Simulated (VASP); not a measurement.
# PbSe (Fm-3m) in VASP: single point with LDA

Aim: the single point of PbSe with LDA.

Everything below comes from runs of VASP 6.6.1. Logs are shortened: lines on timing, memory, paths and dates and some standing lists are left out, and cuts for length are marked.

### Step 1. The cell of the first run

The structure is cubic, space group Fm-3m (No. 225). Conventional cell: a = 6.041 Å, b = 6.041 Å, c = 6.041 Å, α = 90.00°, β = 90.00°, γ = 90.00°. Pb (site symmetry m-3m) has 6 Se at 3.02 Å within 4.0 Å. Se (site symmetry m-3m) has 6 Pb at 3.02 Å within 4.0 Å.

### Step 2. Single point, LDA

Input file INCAR:

```
SYSTEM = PbSe
PREC = Accurate ; ENCUT = 500
EDIFF = 1E-6 ; ISMEAR = -1
SIGMA = 0.1 ; LREAL = .FALSE.
LASPH = .TRUE. ; NELM = 120
ALGO = Normal ; ISIF = 2
LWAVE = .FALSE. ; LCHARG = .FALSE.
GGA = CA ; NBANDS = 17
GGA_COMPAT = .FALSE.
```

Input file KPOINTS:

```
Automatic mesh
0
G
  10 10 10
  0 0 0
```

Input file POSCAR:

```
PbSe
1.0
    3.0203918592      3.0203918592      0.0000000000
   -3.0203918592      3.0203918592      0.0000000000
    0.0000000000      3.0203918592      3.0203918592
Pb Se
1 1
Direct
    0.0000000000      0.0000000000      0.0000000000
    0.5000000000      0.5000000000      0.0000000000
```

Potentials or basis: VASP PAW LDA potentials, release 64 (Pb_d, Se).

Launch:

```bash
$ cat potpaw_LDA.64/Pb_d/POTCAR potpaw_LDA.64/Se/POTCAR > POTCAR
$ mpirun -np 1 vasp_std > vasp.out
```

OUTCAR:

```text
SYSTEM = PbSe
   PREC = Accurate
   ENCUT = 500
   EDIFF = 1E-6
   ISMEAR = -1
   LREAL = .FALSE.
   LASPH = .TRUE.
   NELM = 120
   ISIF = 2
   GGA = CA

 ion  position               nearest neighbor table
   1  0.000  0.000  0.000-   2 3.02   2 3.02   2 3.02   2 3.02   2 3.02   2 3.02
   2  0.500  0.500  0.000-   1 3.02   1 3.02   1 3.02   1 3.02   1 3.02   1 3.02

  LATTYP: Found a face centered cubic cell.
 ALAT       =     6.0407837184

  Lattice vectors:

 A1 = (   0.0000000000,   3.0203918592,   3.0203918592)
 A2 = (   3.0203918592,   0.0000000000,   3.0203918592)
 A3 = (   3.0203918592,   3.0203918592,   0.0000000000)

Analysis of symmetry for initial positions (statically):
=====================================================================
 Subroutine PRICEL returns:
 Original cell was already a primitive cell.

 Routine SETGRP: Setting up the symmetry group for a
 face centered cubic supercell.

 Subroutine GETGRP returns: Found 48 space group operations
 (whereof 48 operations were pure point group operations)
 out of a pool of 48 trial point group operations.

The static configuration has the point symmetry O_h .

Analysis of symmetry for dynamics (positions and initial velocities):
=====================================================================
 Subroutine PRICEL returns:
 Original cell was already a primitive cell.

 Routine SETGRP: Setting up the symmetry group for a
 face centered cubic supercell.

 Subroutine GETGRP returns: Found 48 space group operations
 (whereof 48 operations were pure point group operations)
 out of a pool of 48 trial point group operations.

The dynamic configuration has the point symmetry O_h .

 Subroutine INISYM returns: Found 48 space group operations
 (whereof 48 operations are pure point group operations),
 and found     1 'primitive' translations

----------------------------------------------------------------------------------------

                                     Primitive cell

  volume of cell :      55.1087

  direct lattice vectors                    reciprocal lattice vectors
     3.020391859  3.020391859  0.000000000     0.165541434  0.165541434 -0.165541434
    -3.020391859  3.020391859  0.000000000    -0.165541434  0.165541434 -0.165541434
     0.000000000  3.020391859  3.020391859     0.000000000  0.000000000  0.331082868

  length of vectors
     4.271479131  4.271479131  4.271479131     0.286726175  0.286726175  0.331082868

  position of ions in fractional coordinates (direct lattice)
     0.000000000  0.000000000  0.000000000
     0.500000000  0.500000000  0.000000000

  ion indices of the primitive-cell ions
   primitive index   ion index
                 1           1
                 2           2

----------------------------------------------------------------------------------------

 KPOINTS: Automatic mesh

Automatic generation of k-mesh.
 Grid dimensions read from file:
 generate k-points for:   10   10   10

 Generating k-lattice:

  Cartesian coordinates                     Fractional coordinates (reciprocal lattice)
     0.016554143  0.016554143 -0.016554143     0.100000000  0.000000000  0.000000000
    -0.016554143  0.016554143 -0.016554143     0.000000000  0.100000000  0.000000000
     0.000000000  0.000000000  0.033108287     0.000000000  0.000000000  0.100000000

  Length of vectors
     0.028672617  0.028672617  0.033108287

  Shift w.r.t. Gamma in fractional coordinates (k-lattice)
     0.000000000  0.000000000  0.000000000

 Subroutine IBZKPT returns following result:
 ===========================================

 Found     47 irreducible k-points:

 Following reciprocal coordinates:
            Coordinates               Weight
  0.000000  0.000000  0.000000      1.000000
  0.100000  0.000000  0.000000      8.000000
  0.200000  0.000000  0.000000      8.000000
  0.300000  0.000000  0.000000      8.000000
  0.400000  0.000000  0.000000      8.000000
  0.500000  0.000000  0.000000      4.000000
[... 16 lines left out ...]
  0.300000  0.300000  0.000000     12.000000
  0.400000  0.300000  0.000000     24.000000
 [... further k-points ...]
   k-points           NKPTS =     47   k-points in BZ     NKDIM =     47   number of bands    NBANDS=     17
   number of dos      NEDOS =    301   number of ions     NIONS =      2
   total plane-waves  NPLWV =  32768
   dimension x,y,z NGX =    32 NGY =   32 NGZ =   32
   dimension x,y,z NGXF=    64 NGYF=   64 NGZF=   64
   ions per type =               1   1
   NGX,Y,Z   is equivalent  to a cutoff of  12.45, 12.45, 12.45 a.u.
   NGXF,Y,Z  is equivalent  to a cutoff of  24.91, 24.91, 24.91 a.u.
 SYSTEM =  PbSe
   PREC   = accura    normal or accurate (medium, high low for compatibility)
   ISTART =      0    job   : 0-new  1-cont  2-samecut
   ICHARG =      2    charge: 1-file 2-atom 10-const
   ISPIN  =      1    spin polarized calculation?
   LNONCOLLINEAR =      F non collinear calculations
   LSORBIT =      F    spin-orbit coupling
   LASPH  =      T    aspherical Exc in radial PAW
   ENCUT  =  500.0 eV  36.75 Ry    6.06 a.u.   7.79  7.79  7.79*2*pi/ulx,y,z
   NELM   =    120;   NELMIN=  2; NELMDL= -5     # of ELM steps
   EDIFF  = 0.1E-05   stopping-criterion for ELM
   LREAL  =      F    real-space projection
   EDIFFG = 0.1E-04   stopping-criterion for IOM
   NSW    =      0    number of steps for IOM
   IBRION =     -1    ionic relax: 0-MD 1-quasi-New 2-CG
   NFREE  =      0    steps in history (QN), initial steepest desc. (CG)
   ISIF   =      2    stress and relaxation
   ISYM   =      2    0-nonsym 1-usesym 2-fastsym
   POTIM  = 0.5000    time-step for ionic-motion
   TEBEG  =    0.0;   TEEND  =   0.0 temperature during run
   PSTRESS=    0.0 pullay stress
   NELECT =      20.0000    total number of electrons
   NUPDOWN=      -1.0000    fix difference up-down
   EMIN   =  10.00;   EMAX   =-10.00  energy-range for DOS
   EFERMI =   0.00;   METHOD = LEGACY
   ISMEAR =    -1;   SIGMA  =   0.10  broadening in eV -4-tet -1-fermi 0-gaus
   EFERMI_NEDOS =   21; number of points for ismear=-14 and -15
   IALGO  =     38    algorithm
   IMIX   =      4    mixing-type and parameters
     AMIX     =   0.40;   BMIX     =  1.00
     AMIX_MAG =   1.60;   BMIX_MAG =  1.00
  volume/ion in A,a.u.               =      27.55       185.95
  Fermi-wavevector in a.u.,A,eV,Ry     =   1.167737  2.206702 18.553022  1.363609
  Thomas-Fermi vector in A             =   2.304233
   LORBIT       =      0    0 simple, 1 ext, 2 COOP (PROOUT), +10 PAW based schemes
   GGA     = CA    functional components
   LHFCALC =     F    Hartree Fock is set to
   AEXX    =    0.0000 exact exchange contribution
   IVDW    =     0    specifies the selected vdW correction
   LEPSILON=     F    determine dielectric tensor
   LRPA    =     F    only Hartree local field effects (RPA)
 non-spin polarized calculation
  energy-cutoff  :      500.00
  volume of cell :       55.11
 maximum number of plane-waves:      1422
   NGX = 15   NGY = 15   NGZ = 15

 number of electron      20.0000005 magnetization

 Free energy of the ion-electron system (eV)
  ---------------------------------------------------
  ext. energy  EPLUGINS =         0.00000000
  ---------------------------------------------------
  free energy    TOTEN  =        -9.45811493 eV

  energy without entropy =       -9.45621623  energy(sigma->0) =       -9.45716558

 E-fermi :   5.4837     XC(G=0): -10.0250

 val. band max:        5.4811094212   @ k =   0.5000   0.0000   0.0000
 cond. band min:       6.0171580795   @ k =   0.4000   0.1000   0.0000
 fundamental gap:      0.5360486583
 Fermi energy:         5.4836845395

 k-point     1 :       0.0000    0.0000    0.0000
  band No.  band energies     occupation
      1     -11.4377      2.00000
      2     -11.4377      2.00000
      3     -11.4335      2.00000
      4     -11.4335      2.00000
      5     -11.4335      2.00000
      6      -8.5427      2.00000
[... 9 lines left out ...]
     16      11.8083      0.00000
     17      13.3148      0.00000

 k-point     2 :       0.1000    0.0000    0.0000
  band No.  band energies     occupation
      1     -11.4401      2.00000
      2     -11.4401      2.00000
      3     -11.4331      2.00000
      4     -11.4302      2.00000
      5     -11.4302      2.00000
      6      -8.4605      2.00000
[... 9 lines left out ...]
     16      12.0466      0.00000
     17      14.2263      0.00000

 k-point     3 :       0.2000    0.0000    0.0000
  band No.  band energies     occupation
      1     -11.4474      2.00000
      2     -11.4474      2.00000
      3     -11.4322      2.00000
      4     -11.4204      2.00000
      5     -11.4204      2.00000
      6      -8.2254      2.00000
[... 9 lines left out ...]
     16      12.6392      0.00000
     17      15.8165      0.00000

 k-point     4 :       0.3000    0.0000    0.0000
  band No.  band energies     occupation
      1     -11.4566      2.00000
      2     -11.4566      2.00000
      3     -11.4315      2.00000
      4     -11.4082      2.00000
      5     -11.4082      2.00000
      6      -7.8804      2.00000
[... 9 lines left out ...]
     16      13.5360      0.00000
     17      17.2947      0.00000

 k-point     5 :       0.4000    0.0000    0.0000
  band No.  band energies     occupation
      1     -11.4640      2.00000
      2     -11.4640      2.00000
      3     -11.4312      2.00000
      4     -11.3983      2.00000
      5     -11.3983      2.00000
      6      -7.5303      2.00000
[... 9 lines left out ...]
     16      14.6741      0.00000
     17      16.6171      0.00000

 k-point     6 :       0.5000    0.0000    0.0000
  band No.  band energies     occupation
      1     -11.4669      2.00000
      2     -11.4669      2.00000
      3     -11.4311      2.00000
      4     -11.3945      2.00000
      5     -11.3945      2.00000
      6      -7.3689      2.00000
[... 9 lines left out ...]
     16      15.5380      0.00000
     17      15.5989      0.00000

 k-point     7 :       0.1000    0.1000    0.0000
  band No.  band energies     occupation
      1     -11.4456      2.00000
      2     -11.4425      2.00000
      3     -11.4332      2.00000
      4     -11.4279      2.00000
      5     -11.4219      2.00000
      6      -8.3260      2.00000
[... 9 lines left out ...]
     16      12.8604      0.00000
     17      14.5195      0.00000

 k-point     8 :       0.2000    0.1000    0.0000
  band No.  band energies     occupation
      1     -11.4531      2.00000
      2     -11.4515      2.00000
      3     -11.4316      2.00000
      4     -11.4195      2.00000
      5     -11.4117      2.00000
      6      -8.0496      2.00000
[... 9 lines left out ...]
     16      13.8682      0.00000
     17      15.4144      0.00000
[... 203 lines left out ...]
      1     -11.5101      2.00000
      2     -11.4475      2.00000
      3     -11.4299      2.00000
      4     -11.4036      2.00000
      5     -11.3909      2.00000
      6      -7.2311      2.00000
[... 9 lines left out ...]
     16      15.8853      0.00000
     17      16.3764      0.00000

 k-point    20 :      -0.4000    0.2000    0.0000
  band No.  band energies     occupation
      1     -11.5079      2.00000
      2     -11.4392      2.00000
      3     -11.4377      2.00000
      4     -11.4039      2.00000
      5     -11.3944      2.00000
      6      -7.5014      2.00000
[... 9 lines left out ...]
     16      15.7602      0.00000
     17      16.6160      0.00000

 k-point    21 :      -0.3000    0.2000    0.0000
  band No.  band energies     occupation
      1     -11.4948      2.00000
      2     -11.4420      2.00000
      3     -11.4318      2.00000
      4     -11.4083      2.00000
      5     -11.4045      2.00000
      6      -7.8358      2.00000
[... 9 lines left out ...]
     16      14.8211      0.00000
     17      15.8615      0.00000

 k-point    22 :      -0.2000    0.2000    0.0000
  band No.  band energies     occupation
      1     -11.4748      2.00000
      2     -11.4412      2.00000
      3     -11.4298      2.00000
      4     -11.4156      2.00000
      5     -11.4156      2.00000
      6      -8.1058      2.00000
[... 9 lines left out ...]
     16      14.0745      0.00000
     17      14.6851      0.00000

 k-point    23 :       0.3000    0.3000    0.0000
  band No.  band energies     occupation
      1     -11.5129      2.00000
      2     -11.4494      2.00000
      3     -11.4172      2.00000
      4     -11.4115      2.00000
      5     -11.3971      2.00000
      6      -7.1460      2.00000
[... 9 lines left out ...]
     16      14.2983      0.00000
     17      16.5002      0.00000

 k-point    24 :       0.4000    0.3000    0.0000
  band No.  band energies     occupation
      1     -11.5388      2.00000
      2     -11.4402      2.00000
      3     -11.4299      2.00000
      4     -11.4008      2.00000
      5     -11.3898      2.00000
      6      -7.0141      2.00000
[... 9 lines left out ...]
     16      15.0965      0.00000
     17      17.5009      0.00000

 [... further k-points ...]

------------------------ aborting loop because EDIFF is reached ----------------------------------------

  FORCE on cell =-STRESS in cart. coord.  units (eV):
  Direction    XX          YY          ZZ          XY          YZ          ZX
  --------------------------------------------------------------------------------------
  -------------------------------------------------------------------------------------
  Total        0.0394374      0.0394374      0.0394374     -0.0000000     -0.0000000      0.0000000
  in kB        1.1465657      1.1465657      1.1465657     -0.0000000     -0.0000000      0.0000000
  external PRESSURE =       1.1465657 kB  Pullay stress =       0.0000000 kB

 VOLUME and BASIS-vectors are now :
 -----------------------------------------------------------------------------
  energy-cutoff  :      500.00
  volume of cell :       55.11
      direct lattice vectors                 reciprocal lattice vectors
     3.020391859  3.020391859  0.000000000     0.165541434  0.165541434 -0.165541434
    -3.020391859  3.020391859  0.000000000    -0.165541434  0.165541434 -0.165541434
     0.000000000  3.020391859  3.020391859     0.000000000  0.000000000  0.331082868

 POSITION                                       TOTAL-FORCE (eV/Angst)
 -----------------------------------------------------------------------------------
      0.00000      0.00000      0.00000        -0.000000     -0.000000      0.000000
      0.00000      3.02039      0.00000         0.000000      0.000000      0.000000
 -----------------------------------------------------------------------------------
    total drift:                                0.000000     -0.000000     -0.000000

  FREE ENERGIE OF THE ION-ELECTRON SYSTEM (eV)
  ---------------------------------------------------
  free  energy   TOTEN  =        -9.4581149291 eV

  energy  without entropy=       -9.4562162258  energy(sigma->0) =       -9.45716558
```

Run time: 22 s. Hardware: 1 thread of Intel Xeon (Emerald Rapids), shared host; peak memory 0.18 GiB.

Results:

- Free energy: -9.4581 eV
- Pressure: 0.1 GPa
- Band gap on the k mesh: 0.03 eV

Levels at points of the mesh, in eV from the valence-band top:
```
           k point  band 7  band 8  band 9  band 10  band 11  band 12  band 13  band 14
(0.00, 0.00, 0.00)   -6.36   -2.09   -2.09    -2.09     4.65     4.65     4.65     6.35
(0.50, 0.00, 0.00)   -9.13   -1.64   -1.64     0.00     0.03     1.48     1.48     8.43
(0.50, 0.50, 0.00)   -7.56   -5.40   -3.54    -3.54     3.41     5.62     5.62     6.08
```

Caveat: the smearing spreads over this small gap; spin-orbit coupling is left out, which moves the levels of the heavy elements. A k mesh can miss the band edges.

The gap in the log of VASP goes by the Fermi energy; the results here count the filled bands.